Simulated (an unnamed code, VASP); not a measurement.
One calculation of Al2Cu, two programs

```xyz
6
Lattice="4.0842 0.0000 0.0000 0.0000 4.0842 2.8464 0.0000 -4.0842 2.8464" Properties=species:S:1:pos:R:3 pbc="T T T"
Al    2.0421   -0.0296    4.2696
Al    2.0421   -0.0296    1.4232
Al    0.0000    2.1671    1.4232
Al    0.0000   -1.9171    1.4232
Cu    0.0000   -4.1247    2.8464
Cu    0.0000   -0.0405    2.8464
```

Change from the starting cell: mode 17 (354.1 1/cm) frozen in, largest displacement +0.125 Å.

Alike in both runs: task single point; functional PBEsol; k mesh 12 × 10 × 10; occupations gaussian, width 0.15 eV; no spin polarisation.

```csv
,VASP,unnamed code
version,VASP 6.6.1,unnamed code
potentials or method,"VASP PAW PBE potentials, release 64 (Al, Cu)","scalar-relativistic, plane waves, PAW"
plane-wave cutoff (eV),520,420
valence electrons in the cell,34,50
```

|  | VASP | unnamed code | unnamed code less VASP |
| --- | --- | --- | --- |
| gap on the k mesh at the Fermi level (eV) | none | none | - |
| pressure (GPa) | 1.9 | 1.5 | -0.44 |
| traceless stress, the component that is largest in VASP (GPa) | 0.52 | 0.52 | -0.004 |
| rms of the force components (eV/Å) | 0.688 | 0.684 | -0.0036 |

VASP's potentials were made for PBE, not for PBEsol. Atom by atom the forces differ by 0.004 eV/Å (rms over components). A gap of «none» marks a metal or a gap that the smearing closes. The functional is the same, so the differences come from potentials, cutoffs and numerics. VASP's potentials hold 34 valence electrons a cell and the unnamed code's 50, so a difference there can come from the potentials and not from the codes.

Run times:

|  | VASP | unnamed code |
| --- | --- | --- |
| wall time | not given | 33 s |
| run on | 1 core | 2 threads |
| processor | Intel Xeon 8259CL | Arm Neoverse V1 |
| launch command | `mpirun -np 1 vasp_std > vasp.out` | `dft run input.yaml --threads 2 --pin off --max-ram 5120MiB --backend cpu --events-out ev --progress --plain --runs-dir out` |

Each run was timed once on a host shared with other jobs, which can slow it. A time includes anything else that the run computed. The unnamed code was a development build.
